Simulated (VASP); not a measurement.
# Ga3SbAs2 in VASP: single point with PBE

Aim: the single point of Ga3SbAs2 with PBE.

All numbers are computed with VASP 6.6.1; they aren't measurements. Logs are shortened: lines on timing, memory, paths and dates and some standing lists are left out, and cuts for length are marked.

### 1 The cell of the first run

The typed cell holds 12 atoms: a = 4.182 Å, b = 8.356 Å, c = 9.323 Å, α = 102.94°, β = 102.96°, γ = 90.00°.

### 2 Single point, PBE

INCAR reads:

```
ALGO = Fast ; EDIFF = 1E-7
ENCUT = 520 ; GGA = PE
ISIF = 2 ; ISMEAR = 0
KPAR = 4 ; LASPH = True
LCHARG = True ; LREAL = False
LVHAR = True ; LWAVE = False
NBANDS = 66 ; NELM = 60
PREC = Accurate ; SIGMA = 0.2
```

KPOINTS reads:

```
k-points
0
Gamma
  6 4 6
```

POSCAR reads:

```
Ga3SbAs2
1.0
    4.1824077445      0.0000540303      0.0000601273
   -0.0002947195     -8.3559865221     -0.0003107647
   -2.0913719195      2.0887128629     -8.8418901738
Ga Sb As
6 2 4
Direct
    0.3411440518      0.6706459516      0.6824194118
    0.3412147040      0.1706432712      0.6824185214
    0.6587477818      0.8293147663      0.3174577777
    0.6587891619      0.3293221609      0.3174398667
    0.0000204455      0.0000019331     -0.0000535685
   -0.0000723703      0.5000026031     -0.0000514757
    0.7499751585      0.6249656235      0.5000753007
    0.7500278551      0.1249848822      0.5000702028
    0.0793878539      0.7896959653      0.1587581793
    0.0794199482      0.2896982211      0.1587498983
    0.4207207541      0.9603619119      0.8413613531
    0.4206246555      0.4603627098      0.8413545324
```

Potentials or basis: VASP PAW PBE potentials, release 64 (Ga_d, Sb, As).

Command:

```console
$ cat potpaw_PBE.64/Ga_d/POTCAR potpaw_PBE.64/Sb/POTCAR potpaw_PBE.64/As/POTCAR > POTCAR
$ mpirun -np 4 vasp_std > vasp.out
```

OUTCAR:

```text
EDIFF = 1E-7
   ENCUT = 520
   GGA = PE
   ISIF = 2
   ISMEAR = 0
   LASPH = True
   LREAL = False
   NELM = 60
   PREC = Accurate

 ion  position               nearest neighbor table
   1  0.341  0.671  0.682-  11 2.52  12 2.52   7 2.64   7 2.64
   2  0.341  0.171  0.682-  12 2.52  11 2.52   8 2.64   8 2.64
   3  0.659  0.829  0.317-   9 2.52   9 2.52   7 2.64   8 2.64
   4  0.659  0.329  0.317-  10 2.52  10 2.52   8 2.64   7 2.64
   5  0.000  0.000  1.000-   9 2.52  10 2.52  11 2.52  11 2.52
   6  1.000  0.500  1.000-  10 2.52   9 2.52  12 2.52  12 2.52
   7  0.750  0.625  0.500-   3 2.64   4 2.64   1 2.64   1 2.64
   8  0.750  0.125  0.500-   4 2.64   3 2.64   2 2.64   2 2.64
   9  0.079  0.790  0.159-   5 2.52   6 2.52   3 2.52   3 2.52
  10  0.079  0.290  0.159-   6 2.52   5 2.52   4 2.52   4 2.52
  11  0.421  0.960  0.841-   1 2.52   2 2.52   5 2.52   5 2.52
  12  0.421  0.460  0.841-   2 2.52   1 2.52   6 2.52   6 2.52

  LATTYP: Found a base centered monoclinic cell.
 ALAT       =    27.3689827665
 B/A-ratio  =     0.1528156081
 C/A-ratio  =     0.7919423595
 COS(beta)  =    -0.9684791608

  Lattice vectors:

 A1 = (   2.0910772000, -10.4446993850,   8.8415794091)
 A2 = (  -2.0913305445, -10.4447534153,   8.8415192818)
 A3 = (  -0.0000413750,  12.5334662782, -17.6834094556)

Analysis of symmetry for initial positions (statically):
=====================================================================
 Subroutine PRICEL returns:
 Original cell was already a primitive cell.

 Routine SETGRP: Setting up the symmetry group for a
 base centered monoclinic supercell.

 Subroutine GETGRP returns: Found  1 space group operations
 (whereof  1 operations were pure point group operations)
 out of a pool of  4 trial point group operations.

The static configuration has the point symmetry C_1 .

Analysis of symmetry for dynamics (positions and initial velocities):
=====================================================================
 Subroutine PRICEL returns:
 Original cell was already a primitive cell.

 Routine SETGRP: Setting up the symmetry group for a
 base centered monoclinic supercell.

 Subroutine GETGRP returns: Found  1 space group operations
 (whereof  1 operations were pure point group operations)
 out of a pool of  4 trial point group operations.

[... 129 lines left out ...]
   TEBEG  =    0.0;   TEEND  =   0.0 temperature during run
   PSTRESS=    0.0 pullay stress
   NELECT =     108.0000    total number of electrons
   NUPDOWN=      -1.0000    fix difference up-down
   EMIN   =  10.00;   EMAX   =-10.00  energy-range for DOS
   EFERMI =   0.00;   METHOD = LEGACY
   ISMEAR =     0;   SIGMA  =   0.20  broadening in eV -4-tet -1-fermi 0-gaus
   EFERMI_NEDOS =   21; number of points for ismear=-14 and -15
   IALGO  =     68    algorithm
   IMIX   =      4    mixing-type and parameters
     AMIX     =   0.40;   BMIX     =  1.00
     AMIX_MAG =   1.60;   BMIX_MAG =  1.00
  volume/ion in A,a.u.               =      25.75       173.77
  Fermi-wavevector in a.u.,A,eV,Ry     =   1.153167  2.179170 18.092950  1.329794
  Thomas-Fermi vector in A             =   2.289813
   LORBIT       =      0    0 simple, 1 ext, 2 COOP (PROOUT), +10 PAW based schemes
   GGA     = PE    functional components
   LHFCALC =     F    Hartree Fock is set to
   AEXX    =    0.0000 exact exchange contribution
   IVDW    =     0    specifies the selected vdW correction
   LEPSILON=     F    determine dielectric tensor
   LRPA    =     F    only Hartree local field effects (RPA)
 non-spin polarized calculation
 RMM-DIIS sequential band-by-band and
 Gauss-broadening in eV      SIGMA  =   0.20
  energy-cutoff  :      520.00
  volume of cell :      309.01
 maximum number of plane-waves:      8347
   NGX = 15   NGY = 31   NGZ = 35

 number of electron     108.0000052 magnetization

 Free energy of the ion-electron system (eV)
  ---------------------------------------------------
  ext. energy  EPLUGINS =         0.00000000
  ---------------------------------------------------
  free energy    TOTEN  =       -47.51704826 eV

  energy without entropy =      -47.51298287  energy(sigma->0) =      -47.51501557

 E-fermi :   4.0677     XC(G=0):  -9.2018

 val. band max:        3.9482290309   @ k =   0.0000   0.0000   0.0000
 cond. band min:       4.4215712107   @ k =   0.0000   0.0000   0.0000
 fundamental gap:      0.4733421797
 Fermi energy:         4.0676750546

 k-point     1 :       0.0000    0.0000    0.0000
  band No.  band energies     occupation
      1     -11.0623      2.00000
      2     -11.0565      2.00000
      3     -11.0359      2.00000
      4     -11.0019      2.00000
      5     -11.0013      2.00000
      6     -10.9988      2.00000
[... 1645 lines left out ...]
     65       8.1272      0.00000
     66       8.2425      0.00000

 [... further k-points ...]

------------------------ aborting loop because EDIFF is reached ----------------------------------------

  FORCE on cell =-STRESS in cart. coord.  units (eV):
  Direction    XX          YY          ZZ          XY          YZ          ZX
  --------------------------------------------------------------------------------------
  -------------------------------------------------------------------------------------
  Total        0.2252313      0.2293336      0.2350929     -0.0018520     -0.0048189     -0.0030299
  in kB        1.1677984      1.1890681      1.2189295     -0.0096023     -0.0249854     -0.0157095
  external PRESSURE =       1.1919320 kB  Pullay stress =       0.0000000 kB

 VOLUME and BASIS-vectors are now :
 -----------------------------------------------------------------------------
  energy-cutoff  :      520.00
  volume of cell :      309.01
      direct lattice vectors                 reciprocal lattice vectors
     4.182407744  0.000054030  0.000060127     0.239097539 -0.000006330 -0.056555226
    -0.000294719 -8.355986522 -0.000310765     0.000001952 -0.119673627 -0.028270870
    -2.091371919  2.088712863 -8.841890174     0.000001626  0.000004206 -0.113097380

 POSITION                                       TOTAL-FORCE (eV/Angst)
 -----------------------------------------------------------------------------------
     -0.00059     -4.17851     -6.03407         0.000784      0.000412      0.006489
     -0.00014     -0.00050     -6.03390         0.000146      0.000171      0.006642
      2.09099     -6.26663     -2.80714        -0.000497     -0.000519     -0.006029
      2.09134     -2.08874     -2.80683        -0.000799      0.000134     -0.006199
     -2.09117      2.08858     -8.84142        -0.000017      0.000243      0.000198
      2.09069     -2.08936     -8.84153         0.000310     -0.000280      0.000842
      2.09067     -4.17765     -4.42176         0.000067     -0.000740     -0.000404
      2.09105      0.00017     -4.42156         0.000207      0.000337     -0.000348
     -0.00022     -6.26708     -1.40396        -0.000016      0.000279      0.000988
      0.00008     -2.08913     -1.40373         0.000011      0.000502      0.001020
     -0.00026     -6.26739     -7.43950        -0.000396     -0.000395     -0.001249
     -0.00050     -2.08941     -7.43928         0.000200     -0.000145     -0.001950
 -----------------------------------------------------------------------------------
    total drift:                                0.000175      0.000214      0.000084

  FREE ENERGIE OF THE ION-ELECTRON SYSTEM (eV)
  ---------------------------------------------------
  free  energy   TOTEN  =       -47.5170482621 eV

  energy  without entropy=      -47.5129828706  energy(sigma->0) =      -47.51501557
```

stdout:

```text
POSCAR found type information on POSCAR GaSbAs
 POSCAR found :  3 types and      12 ions
 scaLAPACK will be used
 -----------------------------------------------------------------------------
|                                                                             |
|           W    W    AA    RRRRR   N    N  II  N    N   GGGG   !!!           |
|           W    W   A  A   R    R  NN   N  II  NN   N  G    G  !!!           |
[... 18 lines left out ...]
 -----------------------------------------------------------------------------

 LDA part: xc-table for (Slater+PW92), standard interpolation
 POSCAR, INCAR and KPOINTS ok, starting setup
 FFT: planning ... GRIDC
 FFT: planning ... GRID_SOFT
 FFT: planning ... GRID
 WAVECAR not read
 entering main loop
```

Run time: 17 min. Hardware: 4 MPI ranks of Oxide Virtual Turin-like, shared host; peak memory 1.2 GiB.

Results:

```
Free energy            : -47.5170 eV
Pressure               : 0.1 GPa
Largest force          : 0.007 eV/Å
Band gap on the k mesh : 0.01 eV
```

Forces on the atoms (eV/Å):
```
Ga   0.001  0.000  0.006
Ga   0.000  0.000  0.007
Ga   0.000 -0.001 -0.006
Ga  -0.001  0.000 -0.006
Ga   0.000  0.000  0.000
Ga   0.000  0.000  0.001
Sb   0.000 -0.001  0.000
Sb   0.000  0.000  0.000
As   0.000  0.000  0.001
As   0.000  0.001  0.001
As   0.000  0.000 -0.001
As   0.000  0.000 -0.002
```

Caveat: the smearing spreads over this small gap; semilocal functionals underestimate gaps, and a narrow one can read as zero; spin-orbit coupling is left out, which moves the levels of the heavy elements. A k mesh can miss the band edges.

The gap in the log of VASP goes by the Fermi energy; the results here count the filled bands.